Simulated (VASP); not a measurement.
# Ge8H in VASP: single point with LDA

Aim: the single point of Ge8H with LDA.

Program: VASP 6.6.1. These are calculated values, not measurements. Logs are shortened: lines on timing, memory, paths and dates and some standing lists are left out, and cuts for length are marked.

## 1. The cell of the first run

The cell holds a slab with vacuum, 9 atoms: a = 3.975 Å, b = 3.975 Å, c = 30.710 Å, α = 90.00°, β = 90.00°, γ = 120.00°.

## 2. Single point, LDA

Contents of INCAR:

```
PREC     = Accurate       # precision mode
ENCUT    = 410            # plane-wave cutoff, eV
EDIFF    = 1E-6           # SCF threshold, eV
ISMEAR   = 0              # smearing method
SIGMA    = 0.05           # smearing width, eV
LREAL    = F              # projectors in reciprocal space
LASPH    = T              # aspherical terms in the spheres
NELM     = 120            # most SCF steps
ALGO     = Normal         # electronic algorithm
ISIF     = 2              # what is computed and relaxed
LWAVE    = F              # write WAVECAR
LCHARG   = F              # write CHGCAR
LDIPOL   = T            
IDIPOL   = 3            
DIPOL    = 0.5 0.5 0.393
GGA      = CA             # functional
NBANDS   = 66             # bands
GGA_COMPAT= F            
NELMDL   = -8
```

Contents of KPOINTS:

```
regular mesh
0
Gamma
  12 12 1
```

Contents of POSCAR:

```
Ge8H
1.0
    3.9750345908      0.0000000286      0.0000000000
   -1.9875173202      3.4424809222      0.0000000000
    0.0000000000      0.0000000000     30.7100953022
Ge H
8 1
Direct
    0.0000000000      0.0000000000      0.2471935828
    0.6666666667      0.3333333333      0.2723602112
    0.6666666667      0.3333333333      0.3512812754
    0.3333333333      0.6666666667      0.3776512084
    0.3333333333      0.6666666667      0.4568506062
    1.0000000000      0.0000000000      0.4832904706
    0.0000000000      0.0000000000      0.5626412150
    0.6666666667      0.3333333333      0.5891002642
    0.0000000000      0.0000000000      0.1967852998
```

Potentials or basis: VASP PAW LDA potentials, release 64 (Ge_d, H).

On the command line:

```
> cat potpaw_LDA.64/Ge_d/POTCAR potpaw_LDA.64/H/POTCAR > POTCAR
> mpirun -np 1 vasp_std > vasp.out
```

OUTCAR:

```text
PREC = Accurate
   ENCUT = 410
   EDIFF = 1E-6
   ISMEAR = 0
   LREAL = F
   LASPH = T
   NELM = 120
   ISIF = 2
   GGA = CA
   NELMDL = -8

 ion  position               nearest neighbor table
   1  0.000  0.000  0.247-   9 1.55   2 2.42   2 2.42   2 2.42
   2  0.667  0.333  0.272-   1 2.42   1 2.42   1 2.42   3 2.42
   3  0.667  0.333  0.351-   2 2.42   4 2.43   4 2.43   4 2.43
   4  0.333  0.667  0.378-   5 2.43   3 2.43   3 2.43   3 2.43
   5  0.333  0.667  0.457-   4 2.43   6 2.43   6 2.43   6 2.43
   6  0.000  0.000  0.483-   5 2.43   5 2.43   5 2.43   7 2.44
   7  0.000  0.000  0.563-   8 2.43   8 2.43   8 2.43   6 2.44
   8  0.667  0.333  0.589-   7 2.43   7 2.43   7 2.43
   9  0.000  0.000  0.197-   1 1.55

  LATTYP: Found a hexagonal cell.
 ALAT       =     3.9750345908
 C/A-ratio  =     7.7257429088

  Lattice vectors:

 A1 = (   3.9750345908,   0.0000000286,   0.0000000000)
 A2 = (  -1.9875173202,   3.4424809222,   0.0000000000)
 A3 = (   0.0000000000,   0.0000000000,  30.7100953022)

Analysis of symmetry for initial positions (statically):
=====================================================================
 Subroutine PRICEL returns:
 Original cell was already a primitive cell.

 Routine SETGRP: Setting up the symmetry group for a
 hexagonal supercell.

 Subroutine GETGRP returns: Found  6 space group operations
 (whereof  6 operations were pure point group operations)
 out of a pool of 24 trial point group operations.

The static configuration has the point symmetry C_3v.

Analysis of symmetry for dynamics (positions and initial velocities):
=====================================================================
 Subroutine PRICEL returns:
 Original cell was already a primitive cell.

 Routine SETGRP: Setting up the symmetry group for a
 hexagonal supercell.

 Subroutine GETGRP returns: Found  6 space group operations
 (whereof  6 operations were pure point group operations)
 out of a pool of 24 trial point group operations.

The dynamic configuration has the point symmetry C_3v.

 Subroutine INISYM returns: Found  6 space group operations
 (whereof  6 operations are pure point group operations),
 and found     1 'primitive' translations
[... 110 lines left out ...]
   ISYM   =      2    0-nonsym 1-usesym 2-fastsym
   POTIM  = 0.5000    time-step for ionic-motion
   TEBEG  =    0.0;   TEEND  =   0.0 temperature during run
   PSTRESS=    0.0 pullay stress
   NELECT =     113.0000    total number of electrons
   NUPDOWN=      -1.0000    fix difference up-down
   EMIN   =  10.00;   EMAX   =-10.00  energy-range for DOS
   EFERMI =   0.00;   METHOD = LEGACY
   ISMEAR =     0;   SIGMA  =   0.05  broadening in eV -4-tet -1-fermi 0-gaus
   EFERMI_NEDOS =   21; number of points for ismear=-14 and -15
   IALGO  =     38    algorithm
   IMIX   =      4    mixing-type and parameters
     AMIX     =   0.40;   BMIX     =  1.00
     AMIX_MAG =   1.60;   BMIX_MAG =  1.00
  volume/ion in A,a.u.               =      46.69       315.10
  Fermi-wavevector in a.u.,A,eV,Ry     =   1.056663  1.996803 15.191400  1.116536
  Thomas-Fermi vector in A             =   2.191907
   LORBIT       =      0    0 simple, 1 ext, 2 COOP (PROOUT), +10 PAW based schemes
   GGA     = CA    functional components
   LHFCALC =     F    Hartree Fock is set to
   AEXX    =    0.0000 exact exchange contribution
   IVDW    =     0    specifies the selected vdW correction
   LEPSILON=     F    determine dielectric tensor
   LRPA    =     F    only Hartree local field effects (RPA)
 non-spin polarized calculation
 Gauss-broadening in eV      SIGMA  =   0.05
  energy-cutoff  :      410.00
  volume of cell :      420.24
 maximum number of plane-waves:      8033
 NGX is ok and might be reduce to    28

 dipolmoment           0.000000      0.000000     -0.004172 electrons x Angstroem

 number of electron     113.0000022 magnetization

 dipolmoment           0.000000      0.000000      0.041040 electrons x Angstroem

 Free energy of the ion-electron system (eV)
  ---------------------------------------------------
  ext. energy  EPLUGINS =         0.00000000
  ---------------------------------------------------
  free energy    TOTEN  =       -43.52182365 eV

  energy without entropy =      -43.51566168  energy(sigma->0) =      -43.51874267

 E-fermi :  -0.6238     XC(G=0):  -4.9614

 val. band max:       -0.6276993733   @ k =   0.0833   0.0000   0.0000
 cond. band min:      -0.6198129969   @ k =   0.0000   0.0000   0.0000
 fundamental gap:      0.0078863764
 Fermi energy:        -0.6237780273

 k-point     1 :       0.0000    0.0000    0.0000
  band No.  band energies     occupation
      1     -25.5627      2.00000
      2     -25.5627      2.00000
      3     -25.5422      2.00000
      4     -25.5422      2.00000
      5     -25.5350      2.00000
      6     -25.4966      2.00000
[... 1300 lines left out ...]
     65       5.0929      0.00000
     66       5.3475      0.00000

------------------------ aborting loop because EDIFF is reached ----------------------------------------

 vacuum level on the upper side and lower side of the slab       (xc-potential included)         0.079        -0.464

  FORCE on cell =-STRESS in cart. coord.  units (eV):
  Direction    XX          YY          ZZ          XY          YZ          ZX
  --------------------------------------------------------------------------------------
  -------------------------------------------------------------------------------------
  Total       -0.3852862     -0.3852862      0.0373951      0.0000000      0.0000000     -0.0000000
  in kB       -1.4689277     -1.4689277      0.1425711      0.0000000      0.0000000     -0.0000000
  external PRESSURE =      -0.9317614 kB  Pullay stress =       0.0000000 kB

 VOLUME and BASIS-vectors are now :
 -----------------------------------------------------------------------------
  energy-cutoff  :      410.00
  volume of cell :      420.24
      direct lattice vectors                 reciprocal lattice vectors
     3.975034591  0.000000029  0.000000000     0.251570137  0.145244089  0.000000000
    -1.987517320  3.442480922  0.000000000    -0.000000002  0.290488174  0.000000000
     0.000000000  0.000000000 30.710095302     0.000000000  0.000000000  0.032562582

 POSITION                                       TOTAL-FORCE (eV/Angst)
 -----------------------------------------------------------------------------------
      0.00000      0.00000      7.59134        -0.000000      0.000000     -0.002106
      1.98752      1.14749      8.36421         0.000000     -0.000000     -0.003259
      1.98752      1.14749     10.78788         0.000000      0.000000     -0.035893
     -0.00000      2.29499     11.59770        -0.000000     -0.000000     -0.016882
     -0.00000      2.29499     14.02993         0.000000      0.000000      0.075460
      0.00000      0.00000     14.84190         0.000000     -0.000000     -0.087888
      0.00000      0.00000     17.27877         0.000000     -0.000000      0.314098
      1.98752      1.14749     18.09133        -0.000000     -0.000000     -0.211244
      0.00000      0.00000      6.04330        -0.000000     -0.000000     -0.032286
 -----------------------------------------------------------------------------------
    total drift:                               -0.000000      0.000000     -0.000050

  FREE ENERGIE OF THE ION-ELECTRON SYSTEM (eV)
  ---------------------------------------------------
  free  energy   TOTEN  =       -43.5218236488 eV

  energy  without entropy=      -43.5156616844  energy(sigma->0) =      -43.51874267

 vacuum level on the upper side and lower side of the slab         4.109         3.553
```

Wall time 16 min (1 thread of Oxide Virtual Turin-like, shared host); peak memory 0.44 GiB.

What came out:

```
Free energy            : -43.5218 eV
Largest force          : 0.314 eV/Å
Band gap on the k mesh : zero (an odd number of electrons rules out a gap without spin polarisation)
```

Forces on the atoms (eV/Å):
```
Ge   0.000  0.000 -0.002
Ge   0.000  0.000 -0.003
Ge   0.000  0.000 -0.036
Ge   0.000  0.000 -0.017
Ge   0.000  0.000  0.075
Ge   0.000  0.000 -0.088
Ge   0.000  0.000  0.314
Ge   0.000  0.000 -0.211
H    0.000  0.000 -0.032
```

Caveat: an odd number of electrons without spin polarisation forces a metal; a magnetic or distorted state may lie lower.
